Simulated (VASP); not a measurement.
LaSeBr, 3 atoms in the cell. The cell holds a slab with vacuum, 3 atoms: a = 4.047 Å, b = 4.047 Å, c = 32.000 Å, α = 90.00°, β = 90.00°, γ = 120.00°. 

```yaml
Program: VASP 6.6.1
Task: single point
Functional: PBE
Dispersion: D3(BJ)
Potentials_or_basis: VASP PAW PBE potentials, release 64 (La, Se, Br)
Cutoff: 400 eV
k_mesh: 9 × 9 × 1
Occupations: gaussian, width 0.02 eV
Spin: collinear spin, zero start
Starting_moments: "[0.0, 0.0, 0.0] μB"
Dipole_correction: yes
Further_INCAR_settings: ALGO = Normal; EDIFF = 1e-06; NBANDS = 23; NELMDL = -8
```

Potentials or basis: VASP PAW PBE potentials, release 64 (La, Se, Br).

Run with:

```bash
$ cat potpaw_PBE.64/La/POTCAR potpaw_PBE.64/Se/POTCAR potpaw_PBE.64/Br/POTCAR > POTCAR
$ mpirun -np 1 vasp_std > vasp.out
```

Hardware: 1 thread of Intel(R) Xeon(R) Processor (Emerald Rapids), with other jobs on the host.

Question: Estimate the wall time of this run.

Answer: Run time: 7.7 min on 1 thread of Intel(R) Xeon(R) Processor (Emerald Rapids), with other jobs on the host, peak memory 0.64 GiB. Counts: scf iterations 29, k points 12.
